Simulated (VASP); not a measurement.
# MnO (Fm-3m) in VASP: a series of runs

Runs on MnO. Level: PBE. Tasks: single point.

Program: VASP 6.6.1. These are calculated values, not measurements. Logs are shortened: lines on timing, memory, paths and dates and some standing lists are left out, and cuts for length are marked.

## Step 1: The cell of the first run

The structure is cubic, space group Fm-3m (No. 225). Conventional cell: a = 4.444 Å, b = 4.444 Å, c = 4.444 Å, α = 90.00°, β = 90.00°, γ = 90.00°. Within 2.9 Å of Mn (site symmetry m-3m) lie 6 O at 2.22 Å. O (site symmetry m-3m) has 6 Mn at 2.22 Å within 2.9 Å.

## Step 2: Single point, PBE

Input file INCAR:

```
PREC     = Accurate       # precision mode
ENCUT    = 520            # plane-wave cutoff, eV
EDIFF    = 1E-6           # SCF threshold, eV
ISMEAR   = -1             # smearing method
SIGMA    = 0.05           # smearing width, eV
LREAL    = F              # projectors in reciprocal space
LASPH    = T              # aspherical terms in the spheres
NELM     = 100            # most SCF steps
ALGO     = Normal         # electronic algorithm
ISIF     = 2              # what is computed and relaxed
LWAVE    = F              # write WAVECAR
LCHARG   = F              # write CHGCAR
GGA      = PE             # functional
NBANDS   = 16             # bands
```

Input file KPOINTS:

```
regular mesh
0
Gamma
  10 10 10
```

Input file POSCAR:

```
MnO
1.0
    0.0000000000      2.2220003300      2.2220003300
    2.2220003300      0.0000000000      2.2220003300
    2.2220003300      2.2220003300      0.0000000000
Mn O
1 1
Direct
    0.0000000000      0.0000000000      0.0000000000
    0.5000000000      0.5000000000      0.5000000000
```

Potentials or basis: VASP PAW PBE potentials, release 64 (Mn_pv, O).

Started as:

```bash
$ cat potpaw_PBE.64/Mn_pv/POTCAR potpaw_PBE.64/O/POTCAR > POTCAR
$ mpirun -np 1 vasp_std > vasp.out
```

OUTCAR:

```text
PREC = Accurate
   ENCUT = 520
   EDIFF = 1E-6
   ISMEAR = -1
   LREAL = F
   LASPH = T
   NELM = 100
   ISIF = 2
   GGA = PE

 ion  position               nearest neighbor table
   1  0.000  0.000  0.000-   2 2.22   2 2.22   2 2.22   2 2.22   2 2.22   2 2.22
   2  0.500  0.500  0.500-   1 2.22   1 2.22   1 2.22   1 2.22   1 2.22   1 2.22

  LATTYP: Found a face centered cubic cell.
 ALAT       =     4.4440006600

  Lattice vectors:

 A1 = (   0.0000000000,   2.2220003300,   2.2220003300)
 A2 = (   2.2220003300,   0.0000000000,   2.2220003300)
 A3 = (   2.2220003300,   2.2220003300,   0.0000000000)

Analysis of symmetry for initial positions (statically):
=====================================================================
 Subroutine PRICEL returns:
 Original cell was already a primitive cell.

 Routine SETGRP: Setting up the symmetry group for a
 face centered cubic supercell.

 Subroutine GETGRP returns: Found 48 space group operations
 (whereof 48 operations were pure point group operations)
 out of a pool of 48 trial point group operations.

The static configuration has the point symmetry O_h .

Analysis of symmetry for dynamics (positions and initial velocities):
=====================================================================
 Subroutine PRICEL returns:
 Original cell was already a primitive cell.

 Routine SETGRP: Setting up the symmetry group for a
 face centered cubic supercell.

 Subroutine GETGRP returns: Found 48 space group operations
 (whereof 48 operations were pure point group operations)
 out of a pool of 48 trial point group operations.

The dynamic configuration has the point symmetry O_h .

 Subroutine INISYM returns: Found 48 space group operations
 (whereof 48 operations are pure point group operations),
 and found     1 'primitive' translations

----------------------------------------------------------------------------------------

                                     Primitive cell

  volume of cell :      21.9413

  direct lattice vectors                    reciprocal lattice vectors
     0.000000000  2.222000330  2.222000330    -0.225022469  0.225022469  0.225022469
     2.222000330  0.000000000  2.222000330     0.225022469 -0.225022469  0.225022469
     2.222000330  2.222000330  0.000000000     0.225022469  0.225022469 -0.225022469

  length of vectors
[... 74 lines left out ...]
   ISTART =      0    job   : 0-new  1-cont  2-samecut
   ICHARG =      2    charge: 1-file 2-atom 10-const
   ISPIN  =      1    spin polarized calculation?
   LNONCOLLINEAR =      F non collinear calculations
   LSORBIT =      F    spin-orbit coupling
   LASPH  =      T    aspherical Exc in radial PAW
   ENCUT  =  520.0 eV  38.22 Ry    6.18 a.u.   5.84  5.84  5.84*2*pi/ulx,y,z
   NELM   =    100;   NELMIN=  2; NELMDL= -5     # of ELM steps
   EDIFF  = 0.1E-05   stopping-criterion for ELM
   LREAL  =      F    real-space projection
   EDIFFG = 0.1E-04   stopping-criterion for IOM
   NSW    =      0    number of steps for IOM
   IBRION =     -1    ionic relax: 0-MD 1-quasi-New 2-CG
   NFREE  =      0    steps in history (QN), initial steepest desc. (CG)
   ISIF   =      2    stress and relaxation
   ISYM   =      2    0-nonsym 1-usesym 2-fastsym
   POTIM  = 0.5000    time-step for ionic-motion
   TEBEG  =    0.0;   TEEND  =   0.0 temperature during run
   PSTRESS=    0.0 pullay stress
   NELECT =      19.0000    total number of electrons
   NUPDOWN=      -1.0000    fix difference up-down
   EMIN   =  10.00;   EMAX   =-10.00  energy-range for DOS
   EFERMI =   0.00;   METHOD = LEGACY
   ISMEAR =    -1;   SIGMA  =   0.05  broadening in eV -4-tet -1-fermi 0-gaus
   EFERMI_NEDOS =   21; number of points for ismear=-14 and -15
   IALGO  =     38    algorithm
   IMIX   =      4    mixing-type and parameters
     AMIX     =   0.40;   BMIX     =  1.00
     AMIX_MAG =   1.60;   BMIX_MAG =  1.00
  volume/ion in A,a.u.               =      10.97        74.03
  Fermi-wavevector in a.u.,A,eV,Ry     =   1.560409  2.948746 33.128523  2.434878
  Thomas-Fermi vector in A             =   2.663626
   LORBIT       =      0    0 simple, 1 ext, 2 COOP (PROOUT), +10 PAW based schemes
   GGA     = PE    functional components
   LHFCALC =     F    Hartree Fock is set to
   AEXX    =    0.0000 exact exchange contribution
   IVDW    =     0    specifies the selected vdW correction
   LEPSILON=     F    determine dielectric tensor
   LRPA    =     F    only Hartree local field effects (RPA)
 non-spin polarized calculation
  energy-cutoff  :      520.00
  volume of cell :       21.94
 maximum number of plane-waves:       609
   NGX = 11   NGY = 11   NGZ = 11

 number of electron      18.9999992 magnetization

 Free energy of the ion-electron system (eV)
  ---------------------------------------------------
  ext. energy  EPLUGINS =         0.00000000
  ---------------------------------------------------
  free energy    TOTEN  =       -14.27343159 eV

  energy without entropy =      -14.20787408  energy(sigma->0) =      -14.24065283

 E-fermi :   7.0330     XC(G=0): -12.0169

 val. band max:        7.0307166324   @ k =   0.4000   0.3000   0.1000
 cond. band min:       7.0387862424   @ k =   0.3000   0.2000   0.0000
 fundamental gap:      0.0080696100
 Fermi energy:         7.0330122653

 k-point     1 :       0.0000    0.0000    0.0000
  band No.  band energies     occupation
      1     -41.0678      2.00000
      2     -41.0678      2.00000
      3     -41.0678      2.00000
      4     -13.1437      2.00000
      5       3.2930      2.00000
      6       3.2930      2.00000
[... 433 lines left out ...]
      3     -41.0871      2.00000
      4     -12.3811      2.00000
      5       0.3243      2.00000
      6       2.1405      2.00000
[... 8 lines left out ...]
     15      18.3973      0.00000
     16      21.4532      0.00000

 [... further k-points ...]
[... 5 lines left out ...]
  --------------------------------------------------------------------------------------
  -------------------------------------------------------------------------------------
  Total       -4.5844557     -4.5844557     -4.5844557     -0.0000000     -0.0000000     -0.0000000
  in kB     -334.7618902   -334.7618902   -334.7618902     -0.0000000     -0.0000000     -0.0000000
  external PRESSURE =    -334.7618902 kB  Pullay stress =       0.0000000 kB

 VOLUME and BASIS-vectors are now :
 -----------------------------------------------------------------------------
  energy-cutoff  :      520.00
  volume of cell :       21.94
      direct lattice vectors                 reciprocal lattice vectors
     0.000000000  2.222000330  2.222000330    -0.225022469  0.225022469  0.225022469
     2.222000330  0.000000000  2.222000330     0.225022469 -0.225022469  0.225022469
     2.222000330  2.222000330  0.000000000     0.225022469  0.225022469 -0.225022469

 POSITION                                       TOTAL-FORCE (eV/Angst)
 -----------------------------------------------------------------------------------
      0.00000      0.00000      0.00000        -0.000000     -0.000000      0.000000
      2.22200      2.22200      2.22200         0.000000      0.000000     -0.000000
 -----------------------------------------------------------------------------------
    total drift:                                0.000000     -0.000000     -0.000000

  FREE ENERGIE OF THE ION-ELECTRON SYSTEM (eV)
  ---------------------------------------------------
  free  energy   TOTEN  =       -14.2734315897 eV

  energy  without entropy=      -14.2078740793  energy(sigma->0) =      -14.24065283
```

OSZICAR:

```text
N       E                     dE             d eps       ncg     rms          rms(c)
DAV:   1     0.155076573617E+03    0.15508E+03   -0.10751E+04  1512   0.139E+03
DAV:   2    -0.105618917608E+02   -0.16564E+03   -0.15830E+03  1672   0.370E+02
DAV:   3    -0.171574624523E+02   -0.65956E+01   -0.65336E+01  1584   0.810E+01
DAV:   4    -0.172088301733E+02   -0.51368E-01   -0.51363E-01  1728   0.750E+00
DAV:   5    -0.172095481105E+02   -0.71794E-03   -0.71794E-03  1600   0.874E-01    0.141E+01
DAV:   6    -0.174994773162E+02   -0.28993E+00   -0.28413E+01  1728   0.596E+01    0.211E+01
DAV:   7    -0.143896911409E+02    0.31098E+01   -0.24129E+01  1656   0.482E+01    0.480E+00
DAV:   8    -0.142657239104E+02    0.12397E+00   -0.75735E-01  1512   0.854E+00    0.177E+00
DAV:   9    -0.142824374725E+02   -0.16714E-01   -0.95561E-02  1584   0.260E+00    0.876E-01
DAV:  10    -0.142755664546E+02    0.68710E-02   -0.79491E-03  1584   0.111E+00    0.476E-01
DAV:  11    -0.142736896633E+02    0.18768E-02   -0.66763E-03  1960   0.798E-01    0.162E-01
DAV:  12    -0.142738854632E+02   -0.19580E-03   -0.13378E-03  1632   0.460E-01    0.199E-01
DAV:  13    -0.142734277143E+02    0.45775E-03   -0.66160E-04  2048   0.322E-01    0.198E-02
DAV:  14    -0.142734312555E+02   -0.35412E-05   -0.72018E-05  1528   0.802E-02    0.562E-03
DAV:  15    -0.142734315897E+02   -0.33424E-06   -0.26204E-06  1520   0.159E-02
   1 F= -.14273432E+02 E0= -.14240653E+02  d E =-.655575E-01
```

stdout:

```text
POSCAR found type information on POSCAR MnO
 POSCAR found :  2 types and       2 ions
 scaLAPACK will be used
 LDA part: xc-table for (Slater+PW92), standard interpolation
 POSCAR, INCAR and KPOINTS ok, starting setup
 FFT: planning ... GRIDC
 FFT: planning ... GRID_SOFT
 FFT: planning ... GRID
 WAVECAR not read
 entering main loop
```

Run time: 12 s. Hardware: 1 thread of Intel Xeon Platinum 8259CL at 2.50GHz (Skylake/Cascade Lake), shared host; peak memory 0.14 GiB.

Results:

```yaml
Free_energy: -14.2734 eV
Pressure: -33.5 GPa
Band_gap_on_the_k_mesh: zero (an odd number of electrons rules out a gap without spin polarisation)
```

Caveat: the cell stands under tension; an odd number of electrons without spin polarisation forces a metal; a magnetic or distorted state may lie lower; the run has no spin polarisation; semilocal functionals often make such compounds metallic where correlation or magnetic order opens a gap, which also shifts bond lengths. With open d or f shells a metallic result of PBE can be an artefact of self-interaction; +U or a hybrid may open a gap.

## Step 3: Single point, PBE, collinear spin, ferromagnetic start

Input file INCAR:

```
SYSTEM = MnO
ALGO = Normal ; EDIFF = 1E-7
ENCUT = 520 ; GGA = PE
ISIF = 2 ; ISMEAR = -1
ISPIN = 2 ; LASPH = .True.
LCHARG = .True. ; LELF = .True.
LMAXMIX = 4 ; LORBIT = 11
LREAL = .False. ; LVHAR = .True.
LWAVE = .False. ; MAGMOM = -4.2 0
NBANDS = 20 ; NELM = 150
PREC = Accurate ; SIGMA = 0.05
```

Input file KPOINTS:

```
k-points
0
Gamma
  10 10 10
  0 0 0
```

POSCAR is that of step 2.

Potentials or basis: VASP PAW PBE potentials, release 64 (Mn_pv, O).

Started as:

```bash
$ cat potpaw_PBE.64/Mn_pv/POTCAR potpaw_PBE.64/O/POTCAR > POTCAR
$ mpirun -np 1 vasp_std > vasp.out
```

OUTCAR:

```text
SYSTEM = MnO
   EDIFF = 1E-7
   ENCUT = 520
   GGA = PE
   ISIF = 2
   ISMEAR = -1
   ISPIN = 2
   LASPH = .True.
   LORBIT = 11
   LREAL = .False.
   NELM = 150
   PREC = Accurate

 ion  position               nearest neighbor table
   1  0.000  0.000  0.000-   2 2.22   2 2.22   2 2.22   2 2.22   2 2.22   2 2.22
   2  0.500  0.500  0.500-   1 2.22   1 2.22   1 2.22   1 2.22   1 2.22   1 2.22

  LATTYP: Found a face centered cubic cell.
 ALAT       =     4.4440006600

  Lattice vectors:

 A1 = (   0.0000000000,   2.2220003300,   2.2220003300)
 A2 = (   2.2220003300,   0.0000000000,   2.2220003300)
 A3 = (   2.2220003300,   2.2220003300,   0.0000000000)

Analysis of symmetry for initial positions (statically):
=====================================================================
 Subroutine PRICEL returns:
 Original cell was already a primitive cell.

 Routine SETGRP: Setting up the symmetry group for a
 face centered cubic supercell.

 Subroutine GETGRP returns: Found 48 space group operations
 (whereof 48 operations were pure point group operations)
 out of a pool of 48 trial point group operations.

The static configuration has the point symmetry O_h .

Analysis of symmetry for dynamics (positions and initial velocities):
=====================================================================
 Subroutine PRICEL returns:
 Original cell was already a primitive cell.

 Routine SETGRP: Setting up the symmetry group for a
 face centered cubic supercell.

 Subroutine GETGRP returns: Found 48 space group operations
 (whereof 48 operations were pure point group operations)
 out of a pool of 48 trial point group operations.

The dynamic configuration has the point symmetry O_h .

Analysis of structural, dynamic, and magnetic symmetry:
=====================================================================
 Subroutine PRICEL returns:
 Original cell was already a primitive cell.

 Routine SETGRP: Setting up the symmetry group for a
 face centered cubic supercell.

 Subroutine GETGRP returns: Found 48 space group operations
[... 146 lines left out ...]
  free energy    TOTEN  =       -16.40602977 eV

  energy without entropy =      -16.39869394  energy(sigma->0) =      -16.40236186

 E-fermi :   7.5615     XC(G=0): -11.8673

 val. band max:        7.5511511405   @ k =   0.5000   0.1000   0.0000
 cond. band min:       7.5710231874   @ k =   0.4000   0.0000   0.0000
 fundamental gap:      0.0198720469
 Fermi energy:         7.5614888575

 spin component 1

 k-point     1 :       0.0000    0.0000    0.0000
  band No.  band energies     occupation
      1     -38.1357      1.00000
      2     -38.1357      1.00000
      3     -38.1357      1.00000
      4     -12.2725      1.00000
      5       4.2009      1.00000
      6       4.2009      1.00000
[... 541 lines left out ...]
     19      33.3041      0.00000
     20      35.0694      0.00000

 [... further k-points ...]

 spin component 2

 k-point     1 :       0.0000    0.0000    0.0000
  band No.  band energies     occupation
      1     -42.8147      1.00000
      2     -42.8147      1.00000
      3     -42.8147      1.00000
      4     -12.7203      1.00000
      5       3.8086      1.00000
      6       3.8086      1.00000
[... 541 lines left out ...]
     19      32.2857      0.00000
     20      34.0410      0.00000

 [... further k-points ...]

------------------------ aborting loop because EDIFF is reached ----------------------------------------

  FORCE on cell =-STRESS in cart. coord.  units (eV):
  Direction    XX          YY          ZZ          XY          YZ          ZX
  --------------------------------------------------------------------------------------
  -------------------------------------------------------------------------------------
  Total        0.0795365      0.0795365      0.0795365      0.0000000      0.0000000     -0.0000000
  in kB        5.8078382      5.8078382      5.8078382      0.0000000      0.0000000     -0.0000000
  external PRESSURE =       5.8078382 kB  Pullay stress =       0.0000000 kB

 VOLUME and BASIS-vectors are now :
 -----------------------------------------------------------------------------
  energy-cutoff  :      520.00
  volume of cell :       21.94
      direct lattice vectors                 reciprocal lattice vectors
     0.000000000  2.222000330  2.222000330    -0.225022469  0.225022469  0.225022469
     2.222000330  0.000000000  2.222000330     0.225022469 -0.225022469  0.225022469
     2.222000330  2.222000330  0.000000000     0.225022469  0.225022469 -0.225022469

 POSITION                                       TOTAL-FORCE (eV/Angst)
 -----------------------------------------------------------------------------------
      0.00000      0.00000      0.00000         0.000000      0.000000     -0.000000
      2.22200      2.22200      2.22200        -0.000000     -0.000000      0.000000
 -----------------------------------------------------------------------------------
    total drift:                                0.000000     -0.000000     -0.000000

  FREE ENERGIE OF THE ION-ELECTRON SYSTEM (eV)
  ---------------------------------------------------
  free  energy   TOTEN  =       -16.4060297737 eV

  energy  without entropy=      -16.3986939396  energy(sigma->0) =      -16.40236186

 total charge

# of ion       s       p       d       tot
------------------------------------------
    1        0.203   6.177   4.976  11.355
    2        1.561   3.417   0.000   4.977
--------------------------------------------------
tot          1.763   9.593   4.976  16.332

 magnetization (x)

# of ion       s       p       d       tot
------------------------------------------
    1       -0.034  -0.026  -4.285  -4.344
    2       -0.030  -0.175   0.000  -0.205
--------------------------------------------------
tot         -0.064  -0.201  -4.285  -4.550
```

OSZICAR:

```text
N       E                     dE             d eps       ncg     rms          rms(c)
DAV:   1     0.168459046391E+03    0.16846E+03   -0.10313E+04  3800   0.112E+03
DAV:   2    -0.102582153011E+02   -0.17872E+03   -0.16666E+03  3908   0.328E+02
DAV:   3    -0.186915539873E+02   -0.84333E+01   -0.83451E+01  4248   0.763E+01
DAV:   4    -0.187537159323E+02   -0.62162E-01   -0.62148E-01  4316   0.678E+00
DAV:   5    -0.187542594446E+02   -0.54351E-03   -0.54350E-03  4216   0.630E-01    0.138E+01
DAV:   6    -0.166857350804E+02    0.20685E+01   -0.94880E+00  5124   0.337E+01    0.129E+01
DAV:   7    -0.164172843641E+02    0.26845E+00   -0.12228E+00  4340   0.156E+01    0.782E+00
DAV:   8    -0.164164893345E+02    0.79503E-03   -0.11175E-01  4104   0.250E+00    0.465E+00
DAV:   9    -0.164033417435E+02    0.13148E-01   -0.35945E-02  3936   0.202E+00    0.121E+00
DAV:  10    -0.164054332089E+02   -0.20915E-02   -0.65319E-03  4116   0.943E-01    0.286E-01
DAV:  11    -0.164059625415E+02   -0.52933E-03   -0.86751E-04  4280   0.289E-01    0.986E-02
DAV:  12    -0.164060105178E+02   -0.47976E-04   -0.47725E-05  4196   0.847E-02    0.405E-02
DAV:  13    -0.164060229498E+02   -0.12432E-04   -0.11253E-05  4208   0.291E-02    0.302E-02
DAV:  14    -0.164060297735E+02   -0.68237E-05   -0.39210E-06  4172   0.169E-02    0.567E-03
DAV:  15    -0.164060297737E+02   -0.16644E-09   -0.22915E-07  4284   0.426E-03
   1 F= -.16406030E+02 E0= -.16402362E+02  d E =-.733583E-02  mag=    -4.7888
```

It took 29 s on 1 thread of Intel Xeon Platinum 8259CL at 2.50GHz (Skylake/Cascade Lake), shared host; peak memory 0.16 GiB.

What came out:

| Quantity | Value |
| --- | --- |
| Free energy | -16.4060 eV |
| Pressure | 0.6 GPa |
| Net moment | -4.79 μB per cell |
| Site moments | Mn -4.34; O -0.20 μB |
| Valence electrons inside the program's atomic spheres | Mn 11.36; O 4.98 |

Caveat: a cell with one magnetic atom can't hold antiferromagnetic order, which such compounds often take; semilocal functionals often make such compounds metallic where correlation or magnetic order opens a gap, which also shifts bond lengths. With open d or f shells a metallic result of PBE can be an artefact of self-interaction; +U or a hybrid may open a gap.
